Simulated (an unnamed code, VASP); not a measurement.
**Two plane-wave programs on Ga36H6C3N36O**

```
Ga N O C H
1.0
     9.56700    0.00000    0.00000
     0.00000   10.37000    0.00000
     0.00000    0.00000   21.94410
Ga N O C H
36 36 1 3 6
Direct
  0.16667 0.00000 0.11393
  0.00000 0.25000 0.15588
  0.00002 0.00597 0.24156
  0.16652 0.25728 0.28103
  0.16766 0.00336 0.37028
  0.00022 0.27181 0.39684
  0.16667 0.50000 0.11393
  0.00000 0.75000 0.15588
  0.99997 0.50665 0.24156
  0.16797 0.75641 0.28207
  0.16670 0.50536 0.37117
  0.00018 0.77043 0.39591
  0.50000 0.00000 0.11393
  0.33333 0.25000 0.15588
  0.33347 0.00608 0.24155
  0.50021 0.25736 0.28108
  0.49959 0.00355 0.37055
  0.33337 0.27042 0.39613
  0.50000 0.50000 0.11393
  0.33333 0.75000 0.15588
  0.33339 0.50639 0.24164
  0.49873 0.75648 0.28224
  0.49985 0.50556 0.37148
  0.33324 0.76740 0.40491
  0.83333 0.00000 0.11393
  0.66667 0.25000 0.15588
  0.66674 0.00594 0.24165
  0.83336 0.25691 0.28113
  0.83362 0.00403 0.37162
  0.66656 0.27154 0.39687
  0.83333 0.50000 0.11393
  0.66667 0.75000 0.15588
  0.66657 0.50663 0.24161
  0.83308 0.75692 0.28086
  0.83318 0.50432 0.37112
  0.66573 0.77095 0.39674
  0.16667 0.18850 0.11393
  0.00000 0.43850 0.15588
  0.99995 0.19314 0.24254
  0.16647 0.44474 0.28219
  0.16603 0.19146 0.36826
  0.00000 0.44587 0.40889
  0.16667 0.68850 0.11393
  0.00000 0.93850 0.15588
  0.00046 0.69365 0.24271
  0.16669 0.94426 0.28200
  0.16793 0.69288 0.36862
  0.00093 0.94462 0.40926
  0.50000 0.18850 0.11393
  0.33333 0.43850 0.15588
  0.33337 0.19330 0.24261
  0.50014 0.44483 0.28231
  0.50063 0.19161 0.36822
  0.33311 0.44405 0.40788
  0.50000 0.68850 0.11393
  0.33333 0.93850 0.15588
  0.33338 0.69322 0.24242
  0.50007 0.94429 0.28205
  0.49847 0.69310 0.36878
  0.33368 0.94681 0.40827
  0.83333 0.18850 0.11393
  0.66667 0.43850 0.15588
  0.66677 0.19314 0.24256
  0.83332 0.44449 0.28224
  0.83352 0.19184 0.36869
  0.66664 0.44557 0.40888
  0.83333 0.68850 0.11393
  0.66667 0.93850 0.15588
  0.66597 0.69363 0.24267
  0.83353 0.94462 0.28255
  0.83277 0.69191 0.36824
  0.66648 0.94524 0.40893
  0.33954 0.70259 0.49347
  0.30464 0.76325 0.54024
  0.22899 0.88774 0.53740
  0.34408 0.70757 0.60068
  0.22013 0.93440 0.58196
  0.12376 0.87454 0.51777
  0.28223 0.94857 0.50258
  0.39710 0.61488 0.59524
  0.41215 0.77622 0.62483
  0.25006 0.69665 0.62905
```

Alike in both runs: task single point; functional PBE; dispersion D3(BJ); k mesh 1 × 1 × 1; occupations gaussian, width 0.03 eV; no spin polarisation.

```csv
,VASP,unnamed code
version,VASP 6.6.1,unnamed code
potentials or method,"VASP PAW PBE potentials, release 64 (Ga_d, N, O, C, H)","scalar-relativistic, plane waves, PAW"
plane-wave cutoff (eV),520,420
valence electrons in the cell,672,672
```

The unnamed code gave:

| Item | Value |
| --- | --- |
| gap on the k mesh at the Fermi level (eV) | 0.70 |
| rms of the force components (eV/Å) | 0.488 |

Which values does VASP return?

gap on the k mesh at the Fermi level (eV): 0.69; rms of the force components (eV/Å): 0.488.

The unnamed code's warnings: vacuum density over bound.

The k mesh is coarse, so the values compare programs but aren't converged.

Cost of the runs:

- unnamed code: 36 s of wall time on 8 threads of an AMD EPYC (Zen 3), started by `dft run input.yaml --threads 8 --pin off --max-ram 15360MiB --backend cpu --events-out ev --progress --plain --runs-dir out`.

Each run was timed once on a host shared with other jobs, which can slow it. A time includes anything else that the run computed. The unnamed code was a development build.
